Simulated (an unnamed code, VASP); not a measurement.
GaSb: VASP beside the unnamed code

```
Ga Sb
1.0
     4.63758    0.00000    0.00000
     0.00000    4.63758    0.00000
     0.00000    0.00000    4.67479
Ga Sb
2 2
Direct
  0.50000 0.50000 0.00000
  0.00000 0.00000 0.00000
  0.50000 0.00000 0.39391
  0.00000 0.50000 0.60609
```

Alike in both runs: task single point; functional PBE; k mesh 4 × 4 × 4; occupations gaussian, width 0.1 eV; no spin polarisation.

```csv
,VASP,unnamed code
version,VASP 6.6.1,unnamed code
potentials or method,"VASP PAW PBE potentials, release 64 (Ga_d, Sb), cutoff 520 eV","scalar-relativistic, plane waves, PAW"
valence electrons in the cell,36,56
```

The unnamed code gave:

```
gap on the k mesh at the Fermi level (eV)                     : none
pressure (GPa)                                                : -0.3
traceless stress, the component that is largest in VASP (GPa) : -0.90
rms of the force components (eV/Å)                            : 0.103
```

Estimate VASP's values.

gap on the k mesh at the Fermi level (eV): none; pressure (GPa): -0.3; traceless stress, the component that is largest in VASP (GPa): -0.87; rms of the force components (eV/Å): 0.097.

Atom by atom the forces differ by 0.006 eV/Å (rms over components). A gap of «none» marks a metal or a gap that the smearing closes. VASP's potentials hold 36 valence electrons a cell and the unnamed code's 56, so a difference there can come from the potentials and not from the codes.

Spin-orbit coupling is off throughout.

How long it took:

- unnamed code: 4.9 s of wall time on 1 thread of an Intel Xeon Platinum 8259CL (Skylake/Cascade Lake), started by `dft run input.yaml --threads 1 --pin off --max-ram 2560MiB --backend cpu --events-out ev --progress --plain --runs-dir out`.

Each time is that of a single run on a host shared with other jobs, which can slow it. A run may also have computed things that aren't shown. The unnamed code was a development build. These times show the scale of the cost.
